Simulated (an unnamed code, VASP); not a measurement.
Two plane-wave programs on Sb

```
CELL_PARAMETERS angstrom
3.04037 0.00000 0.00000
0.00000 3.04037 0.00000
0.00000 0.00000 3.04037
ATOMIC_POSITIONS crystal
Sb 0.00000 0.00000 0.00000
```

Alike in both runs: functional LDA; k mesh 20 × 20 × 20; occupations gaussian, width 0.1 eV; no spin polarisation.

The unnamed code relaxed the structure, and its values are those at the end. VASP's run is a single point on that final structure, the one shown.

|  | VASP | unnamed code |
| --- | --- | --- |
| version | VASP 6.6.1 | unnamed code |
| potentials or method | VASP PAW LDA potentials, release 64 (Sb), cutoff 520 eV | scalar-relativistic, plane waves, PAW |
| valence electrons in the cell | 5 | 15 |

```tsv
	VASP	unnamed code	unnamed code less VASP
gap on the k mesh at the Fermi level (eV)	none	none	-
pressure (GPa)	0.2	0.0	-0.22
```

LDA's correlation is that of Perdew and Zunger in VASP and of Perdew and Wang (1992) in the unnamed code. A gap of «none» marks a metal or a gap that the smearing closes. VASP's potentials hold 5 valence electrons a cell and the unnamed code's 15, so a difference there can come from the potentials and not from the codes.

Spin-orbit coupling is off throughout.

Cost of the runs:

|  | unnamed code | VASP |
| --- | --- | --- |
| wall time | 6.8 s | not given |
| run on | 4 threads | 1 core |
| processor | AMD EPYC 7R43 (Zen 3) | Intel Xeon 6975P-C |
| launch command | `dft run input.yaml --threads 4 --pin off --max-ram 10240MiB --backend cpu --events-out ev --progress --plain --runs-dir out` | `mpirun -np 1 vasp_std > vasp.out` |

Each run was timed once on a host shared with other jobs, which can slow it. The unnamed code's time covers its whole relaxation, of 5 steps. The unnamed code was a development build.
